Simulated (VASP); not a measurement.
# CeH2 (Fm-3m) in VASP: single point with r2SCAN

Aim: the single point of CeH2 with r2SCAN.

Program: VASP 6.6.1. These are calculated values, not measurements. Logs are shortened: lines on timing, memory, paths and dates and some standing lists are left out, and cuts for length are marked.

### Step 1. The cell of the first run

Symmetry: Fm-3m, No. 225, cubic system. Conventional cell: a = 5.360 Å, b = 5.360 Å, c = 5.360 Å, α = 90.00°, β = 90.00°, γ = 90.00°. Ce (site symmetry m-3m) has 8 H at 2.32 Å within 3.1 Å. Within 3.1 Å of H (site symmetry -43m) lie 4 Ce at 2.32 Å and 6 H at 2.68 Å.

### Step 2. Single point, r2SCAN

The input, POSCAR:

```
CeH2
1.0
    0.0000000000      2.6797600000      2.6797600000
    2.6797600000      0.0000000000      2.6797600000
    2.6797600000      2.6797600000      0.0000000000
Ce H
1 2
Direct
    0.0000000000      0.0000000000      0.0000000000
    0.2500000000      0.2500000000      0.2500000000
    0.7500000000      0.7500000000      0.7500000000
```

The input, INCAR.step1:

```
ALGO = Normal ; EDIFF = 1E-5
ENCUT = 800 ; GGA = PE
GGA_COMPAT = False ; ISMEAR = 0
LASPH = True ; LCHARG = False
LMAXMIX = 6 ; LREAL = False
LWAVE = True ; NBANDS = 14
NELM = 200 ; PREC = Accurate
SIGMA = 0.0352
```

The input, INCAR.step2:

```
ALGO = Normal ; EDIFF = 1E-6
ENCUT = 800 ; GGA_COMPAT = False
ISIF = 2 ; ISMEAR = 0
ISTART = 1 ; LASPH = True
LCHARG = True ; LELF = True
LMAXMIX = 6 ; LMIXTAU = True
LREAL = False ; LVHAR = True
LWAVE = False ; METAGGA = R2SCAN
NBANDS = 14 ; NELM = 200
PREC = Accurate ; SIGMA = 0.0352
```

The input, KPOINTS:

```
k-points
0
Gamma
  6 6 6
```

Potentials or basis: VASP PAW PBE potentials, release 64 (Ce, H).

Run with:

```bash
cat potpaw_PBE.64/Ce/POTCAR potpaw_PBE.64/H/POTCAR > POTCAR
cp INCAR.step1 INCAR
mpirun -np 1 vasp_std > vasp.out
cp INCAR.step2 INCAR
mpirun -np 1 vasp_std > vasp.out
```

OUTCAR:

```text
EDIFF = 1E-6
   ENCUT = 800
   ISIF = 2
   ISMEAR = 0
   ISTART = 1
   LASPH = True
   LREAL = False
   METAGGA = R2SCAN
   NELM = 200
   PREC = Accurate

 ion  position               nearest neighbor table
   1  0.000  0.000  0.000-
   2  0.250  0.250  0.250-
   3  0.750  0.750  0.750-

  LATTYP: Found a face centered cubic cell.
 ALAT       =     5.3595200000

  Lattice vectors:

 A1 = (   0.0000000000,   2.6797600000,   2.6797600000)
 A2 = (   2.6797600000,   0.0000000000,   2.6797600000)
 A3 = (   2.6797600000,   2.6797600000,   0.0000000000)

Analysis of symmetry for initial positions (statically):
=====================================================================
 Subroutine PRICEL returns:
 Original cell was already a primitive cell.

 Routine SETGRP: Setting up the symmetry group for a
 face centered cubic supercell.

 Subroutine GETGRP returns: Found 48 space group operations
 (whereof 48 operations were pure point group operations)
 out of a pool of 48 trial point group operations.

The static configuration has the point symmetry O_h .

Analysis of symmetry for dynamics (positions and initial velocities):
=====================================================================
 Subroutine PRICEL returns:
 Original cell was already a primitive cell.

 Routine SETGRP: Setting up the symmetry group for a
 face centered cubic supercell.

 Subroutine GETGRP returns: Found 48 space group operations
 (whereof 48 operations were pure point group operations)
 out of a pool of 48 trial point group operations.

The dynamic configuration has the point symmetry O_h .

 Subroutine INISYM returns: Found 48 space group operations
 (whereof 48 operations are pure point group operations),
 and found     1 'primitive' translations

----------------------------------------------------------------------------------------

                                     Primitive cell

  volume of cell :      38.4873

  direct lattice vectors                    reciprocal lattice vectors
     0.000000000  2.679760000  2.679760000    -0.186583873  0.186583873  0.186583873
     2.679760000  0.000000000  2.679760000     0.186583873 -0.186583873  0.186583873
     2.679760000  2.679760000  0.000000000     0.186583873  0.186583873 -0.186583873

  length of vectors
     3.789752936  3.789752936  3.789752936     0.323172748  0.323172748  0.323172748

  position of ions in fractional coordinates (direct lattice)
     0.000000000  0.000000000  0.000000000
     0.250000000  0.250000000  0.250000000
     0.750000000  0.750000000  0.750000000

  ion indices of the primitive-cell ions
   primitive index   ion index
                 1           1
                 2           2
                 3           3

----------------------------------------------------------------------------------------

 KPOINTS: k-points

Automatic generation of k-mesh.
 Grid dimensions read from file:
 generate k-points for:    6    6    6

 Generating k-lattice:

  Cartesian coordinates                     Fractional coordinates (reciprocal lattice)
    -0.031097312  0.031097312  0.031097312     0.166666667  0.000000000  0.000000000
     0.031097312 -0.031097312  0.031097312     0.000000000  0.166666667  0.000000000
     0.031097312  0.031097312 -0.031097312     0.000000000  0.000000000  0.166666667

  Length of vectors
     0.053862125  0.053862125  0.053862125

  Shift w.r.t. Gamma in fractional coordinates (k-lattice)
     0.000000000  0.000000000  0.000000000

 Subroutine IBZKPT returns following result:
 ===========================================

 Found     16 irreducible k-points:

 Following reciprocal coordinates:
            Coordinates               Weight
  0.000000  0.000000  0.000000      1.000000
  0.166667  0.000000  0.000000      8.000000
  0.333333  0.000000  0.000000      8.000000
  0.500000  0.000000  0.000000      4.000000
  0.166667  0.166667  0.000000      6.000000
  0.333333  0.166667  0.000000     24.000000
[... 8 lines left out ...]
 -0.333333  0.333333  0.166667     24.000000
 -0.333333  0.500000  0.166667     12.000000
   k-points           NKPTS =     16   k-points in BZ     NKDIM =     16   number of bands    NBANDS=     14
   number of dos      NEDOS =    301   number of ions     NIONS =      3
   total plane-waves  NPLWV =  46656
   dimension x,y,z NGX =    36 NGY =   36 NGZ =   36
   dimension x,y,z NGXF=    72 NGYF=   72 NGZF=   72
   ions per type =               1   2
   NGX,Y,Z   is equivalent  to a cutoff of  15.79, 15.79, 15.79 a.u.
   NGXF,Y,Z  is equivalent  to a cutoff of  31.58, 31.58, 31.58 a.u.
 SYSTEM =  unknown system
   PREC   = accura    normal or accurate (medium, high low for compatibility)
   ISTART =      1    job   : 0-new  1-cont  2-samecut
   ICHARG =      0    charge: 1-file 2-atom 10-const
   ISPIN  =      1    spin polarized calculation?
   LNONCOLLINEAR =      F non collinear calculations
   LSORBIT =      F    spin-orbit coupling
   LASPH  =      T    aspherical Exc in radial PAW
   ENCUT  =  800.0 eV  58.80 Ry    7.67 a.u.   8.74  8.74  8.74*2*pi/ulx,y,z
   NELM   =    200;   NELMIN=  2; NELMDL=  0     # of ELM steps
   EDIFF  = 0.1E-05   stopping-criterion for ELM
   LREAL  =      F    real-space projection
   EDIFFG = 0.1E-04   stopping-criterion for IOM
   NSW    =      0    number of steps for IOM
   IBRION =     -1    ionic relax: 0-MD 1-quasi-New 2-CG
   NFREE  =      0    steps in history (QN), initial steepest desc. (CG)
   ISIF   =      2    stress and relaxation
   ISYM   =      2    0-nonsym 1-usesym 2-fastsym
   POTIM  = 0.5000    time-step for ionic-motion
   TEBEG  =    0.0;   TEEND  =   0.0 temperature during run
   PSTRESS=    0.0 pullay stress
   NELECT =      14.0000    total number of electrons
   NUPDOWN=      -1.0000    fix difference up-down
   EMIN   =  10.00;   EMAX   =-10.00  energy-range for DOS
   EFERMI =   0.00;   METHOD = LEGACY
   ISMEAR =     0;   SIGMA  =   0.04  broadening in eV -4-tet -1-fermi 0-gaus
   EFERMI_NEDOS =   21; number of points for ismear=-14 and -15
   IALGO  =     38    algorithm
   IMIX   =      4    mixing-type and parameters
     AMIX     =   0.40;   BMIX     =  1.00
     AMIX_MAG =   1.60;   BMIX_MAG =  1.00
  volume/ion in A,a.u.               =      12.83        86.58
  Fermi-wavevector in a.u.,A,eV,Ry     =   1.168633  2.208397 18.581530  1.365704
  Thomas-Fermi vector in A             =   2.305117
   LORBIT       =      0    0 simple, 1 ext, 2 COOP (PROOUT), +10 PAW based schemes
   METAGGA = R2SCAN    functional components
   LHFCALC =     F    Hartree Fock is set to
   AEXX    =    0.0000 exact exchange contribution
   IVDW    =     0    specifies the selected vdW correction
   LEPSILON=     F    determine dielectric tensor
   LRPA    =     F    only Hartree local field effects (RPA)
 non-spin polarized calculation
 Gauss-broadening in eV      SIGMA  =   0.04
  energy-cutoff  :      800.00
  volume of cell :       38.49
 maximum number of plane-waves:      2006
   NGX = 17   NGY = 17   NGZ = 17

 number of electron      14.0000000 magnetization

 Free energy of the ion-electron system (eV)
  ---------------------------------------------------
  ext. energy  EPLUGINS =         0.00000000
  ---------------------------------------------------
  free energy    TOTEN  =       -39.47900025 eV

  energy without entropy =      -39.47832702  energy(sigma->0) =      -39.47866363

 E-fermi :   6.6373     XC(G=0): -10.8914

 val. band max:        6.5864694093   @ k =   0.1667   0.0000   0.0000
 cond. band min:       6.6588812204   @ k =   0.0000   0.0000   0.0000
 fundamental gap:      0.0724118111
 Fermi energy:         6.6372580498

 k-point     1 :       0.0000    0.0000    0.0000
  band No.  band energies     occupation
      1     -29.6755      2.00000
      2     -11.3832      2.00000
      3     -11.3832      2.00000
      4     -11.3832      2.00000
      5      -0.6688      2.00000
      6       3.3029      2.00000
      7       6.6589      0.38499
      8       6.6589      0.38485
      9       6.6589      0.38485
     10       7.1889      0.00000
     11       7.1889      0.00000
     12       7.1889      0.00000
     13       7.5839      0.00000
     14       7.5839      0.00000

 k-point     2 :       0.1667    0.0000    0.0000
  band No.  band energies     occupation
      1     -29.6378      2.00000
      2     -11.7355      2.00000
      3     -11.4194      2.00000
      4     -11.4194      2.00000
      5      -0.0185      2.00000
      6       2.6982      2.00000
      7       6.5865      1.95870
      8       6.6916      0.02912
      9       6.6916      0.02911
     10       6.9816      0.00000
     11       6.9816      0.00000
     12       7.1332      0.00000
     13       7.1917      0.00000
     14       8.0389      0.00000

 k-point     3 :       0.3333    0.0000    0.0000
  band No.  band energies     occupation
      1     -29.5612      2.00000
      2     -12.3649      2.00000
      3     -11.4904      2.00000
      4     -11.4904      2.00000
      5       0.5659      2.00000
      6       2.8031      2.00000
      7       6.5097      2.00000
      8       6.7732      0.00000
      9       6.7732      0.00000
     10       6.9004      0.00000
     11       6.9004      0.00000
     12       6.9934      0.00000
     13       7.1973      0.00000
     14       7.9562      0.00000
[... 188 lines left out ...]
 k-point    15 :      -0.3333    0.3333    0.1667
  band No.  band energies     occupation
      1     -29.4842      2.00000
      2     -12.3743      2.00000
      3     -12.0659      2.00000
      4     -11.6888      2.00000
      5       1.6944      2.00000
      6       2.4307      2.00000
      7       5.8543      2.00000
      8       6.6913      0.02978
      9       6.7943      0.00000
     10       6.8454      0.00000
     11       6.8923      0.00000
     12       6.9833      0.00000
     13       7.0039      0.00000
     14       7.0877      0.00000

 k-point    16 :      -0.3333    0.5000    0.1667
  band No.  band energies     occupation
      1     -29.4715      2.00000
      2     -12.4396      2.00000
      3     -12.0094      2.00000
      4     -11.7887      2.00000
      5       1.4333      2.00000
      6       2.8682      2.00000
      7       5.2119      2.00000
      8       6.7435      0.00002
      9       6.7719      0.00000
     10       6.8662      0.00000
     11       6.8709      0.00000
     12       6.9501      0.00000
     13       6.9697      0.00000
     14       7.1152      0.00000

------------------------ aborting loop because EDIFF is reached ----------------------------------------

  FORCE on cell =-STRESS in cart. coord.  units (eV):
  Direction    XX          YY          ZZ          XY          YZ          ZX
  --------------------------------------------------------------------------------------
  -------------------------------------------------------------------------------------
  Total        0.6422901      0.6422901      0.6422901     -0.0000000      0.0000000     -0.0000000
  in kB       26.7377023     26.7377023     26.7377023     -0.0000000      0.0000000     -0.0000000
  external PRESSURE =      26.7377023 kB  Pullay stress =       0.0000000 kB

 VOLUME and BASIS-vectors are now :
 -----------------------------------------------------------------------------
  energy-cutoff  :      800.00
  volume of cell :       38.49
      direct lattice vectors                 reciprocal lattice vectors
     0.000000000  2.679760000  2.679760000    -0.186583873  0.186583873  0.186583873
     2.679760000  0.000000000  2.679760000     0.186583873 -0.186583873  0.186583873
     2.679760000  2.679760000  0.000000000     0.186583873  0.186583873 -0.186583873

 POSITION                                       TOTAL-FORCE (eV/Angst)
 -----------------------------------------------------------------------------------
      0.00000      0.00000      0.00000         0.000000      0.000000      0.000000
      1.33988      1.33988      1.33988        -0.000000     -0.000000     -0.000000
      4.01964      4.01964      4.01964        -0.000000      0.000000      0.000000
 -----------------------------------------------------------------------------------
    total drift:                               -0.000000      0.000000      0.000000

  FREE ENERGIE OF THE ION-ELECTRON SYSTEM (eV)
  ---------------------------------------------------
  free  energy   TOTEN  =       -39.4790002450 eV

  energy  without entropy=      -39.4783270163  energy(sigma->0) =      -39.47866363
```

Wall time 99 s (1 thread of Intel Xeon 8481C, shared host); peak memory 0.24 GiB.

What came out:

| Item | Value |
| --- | --- |
| Free energy | -39.4790 eV |
| Pressure | 2.7 GPa |
| Band gap on the k mesh | zero (filled and empty bands touch) |

Caveat: the PAW data sets were made with another functional, which shifts forces and pressure a little; spin-orbit coupling is left out, which moves the levels of the heavy elements; semilocal functionals describe open f shells poorly, which spoils levels, moments and volumes. Spin polarisation is off, so any magnetic state and its effect on volume and gap are missing.

The gap in the log of VASP goes by the Fermi energy; the results here count the filled bands.